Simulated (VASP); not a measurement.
TaTe, 2 atoms in the cell. The structure is cubic, space group Pm-3m (No. 221). Conventional cell: a = 3.617 Å, b = 3.617 Å, c = 3.617 Å, α = 90.00°, β = 90.00°, γ = 90.00°. Ta (site symmetry m-3m) has 8 Te at 3.13 Å and 6 Ta at 3.62 Å within 4.1 Å. Within 4.1 Å of Te (site symmetry m-3m) lie 8 Ta at 3.13 Å and 6 Te at 3.62 Å. 

```yaml
Program: VASP 6.6.1
Task: vibrations by perturbation theory
Functional: PBE
Potentials_or_basis: VASP PAW PBE potentials, release 64 (Ta_pv, Te)
Cutoff: 500 eV
k_mesh: 7 × 7 × 7
Occupations: fermi-dirac, width 0.05 eV
Spin: no spin polarisation
Dipole_correction: no
Further_INCAR_settings: ALGO = Normal; EDIFF = 1e-08; IBRION = 8; NSW = 1
```

Potentials or basis: VASP PAW PBE potentials, release 64 (Ta_pv, Te).

Command:

```sh
$ cat potpaw_PBE.64/Ta_pv/POTCAR potpaw_PBE.64/Te/POTCAR > POTCAR
$ mpirun -np 1 vasp_std > vasp.out
```

Hardware: 1 thread of Intel(R) Xeon(R) Processor (Emerald Rapids), with other jobs on the host.

Problem. How long does it take, and how much memory?

Solution. Run time: 89 s on 1 thread of Intel(R) Xeon(R) Processor (Emerald Rapids) (shared host), peak memory 0.22 GiB. Counts: scf iterations 43, k points 20.
